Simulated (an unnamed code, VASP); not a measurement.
# One calculation of GaP, two programs

```
CELL_PARAMETERS angstrom
0.00000 2.96057 2.30924
2.96057 0.00000 2.30924
2.96057 2.96057 0.00000
ATOMIC_POSITIONS crystal
Ga 0.00000 0.00000 0.00000
P 0.75000 0.75000 0.75000
```

Alike in both runs: task single point; functional r2SCAN; k mesh 10 × 10 × 10; occupations gaussian, width 0.05 eV; no spin polarisation.

|  | VASP | unnamed code |
| --- | --- | --- |
| version | VASP 6.6.1 | unnamed code |
| potentials or method | VASP PAW PBE potentials, release 64 (Ga_d, P) | scalar-relativistic, plane waves, PAW |
| plane-wave cutoff (eV) | 520 | 500 |
| valence electrons in the cell | 18 | 18 |

VASP gave:

- gap on the k mesh at the Fermi level (eV): none
- pressure (GPa): -1.5
- traceless stress, the component that is largest in VASP (GPa): 8.35

Task: Estimate the unnamed code's values.

Result: gap on the k mesh at the Fermi level (eV): none; pressure (GPa): -1.5; traceless stress, the component that is largest in VASP (GPa): 8.33.

VASP's potentials were made for PBE, not for r2SCAN. A gap of «none» marks a metal or a gap that the smearing closes.
